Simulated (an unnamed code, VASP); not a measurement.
**One calculation of Sn, two programs**

INCAR

```
PREC     = Accurate       # precision mode
ENCUT    = 600            # plane-wave cutoff, eV
EDIFF    = 1E-6           # SCF threshold, eV
ISMEAR   = 0              # smearing method
SIGMA    = 0.1            # smearing width, eV
LREAL    = F              # projectors in reciprocal space
LASPH    = T              # aspherical terms in the spheres
NELM     = 100            # most SCF steps
ALGO     = Fast           # electronic algorithm
ISIF     = 3              # what is computed and relaxed
LWAVE    = F              # write WAVECAR
LCHARG   = F              # write CHGCAR
GGA      = PE             # functional
IBRION   = 2              # ionic algorithm
NSW      = 90             # ionic steps
EDIFFG   = -0.04          # ionic threshold
```

The input KPOINTS:

```
Automatic mesh
0
Gamma
  6 6 2
```

File POSCAR:

```
Sn
1.0
    3.6691776300      0.0000000000      0.0000000000
    0.0000000000      3.6691776300      0.0000000000
    0.0000000000      0.0000000000      8.3168237200
Sn
2
Direct
    0.0000000000      0.5000000000      0.4366429400
    0.5000000000      0.0000000000      0.5633570600
```

Input for the unnamed code:

```yaml
crystal:
  lattice:
    - [3.66917763, 0.0, 0.0]
    - [0.0, 3.66917763, 0.0]
    - [0.0, 0.0, 8.31682372]
  atoms:
    - { symbol: Sn, position: [0.0, 0.5, 0.43664294] }
    - { symbol: Sn, position: [0.5, 0.0, 0.56335706] }
basis:
  ecutwfc: 420
kpoints:
  mp_grid: { grid: [6, 6, 2] }
hamiltonian:
  xc: pbe
scf:
  occupations: { method: gaussian, width: 0.1 }
  lower_state_search: "off"
output:
  forces: true
  stress: true
  eigenvalues: true
relax:
  adjacent_minimum: "off"
  f_tol: 0.04
  max_steps: 70
  cell: { stress_tol: 0.4 }
```

Alike in both runs: task relaxation of cell and atoms; functional PBE; k mesh 6 × 6 × 2; occupations gaussian, width 0.1 eV; no spin polarisation.

```csv
,VASP,unnamed code
version,VASP 6.6.1,unnamed code
potentials or method,"VASP PAW PBE potentials, release 64 (Sn_d), cutoff 600 eV","scalar-relativistic, plane waves, PAW"
valence electrons in the cell,28,28
```

```csv
,VASP,unnamed code,unnamed code less VASP
"gap on the k mesh at the Fermi level, each at its own relaxed structure (eV)",none,none,-
relaxed volume (Å³/atom),64.73,61.97,-2.760
relaxed cell length with the largest relative difference (Å),7.897,8.354,+0.4571
```

A gap of «none» marks a metal or a gap that the smearing closes. One of these differences is far larger than is usual between the two programs; its cause wasn't traced.

The k mesh is coarse, so the values compare programs but aren't converged. Noted on VASP's run: the volume moved by over 15 %.

Run times:

|  | unnamed code | VASP |
| --- | --- | --- |
| wall time | 15 s | not given |
| run on | 1 thread | 1 core |
| processor | Arm Neoverse V2 | Intel Xeon 6975P-C (Granite Rapids) |
| launch command | `dft run input.yaml --threads 1 --pin off --max-ram 2560MiB --backend cpu --events-out ev --progress --plain --runs-dir out` | `mpirun -np 1 vasp_std > vasp.out` |

Each time is that of a single run on a shared host, so it is rough. The unnamed code's time covers its whole relaxation, of 5 steps. The unnamed code was a development build. These times show the scale of the cost.
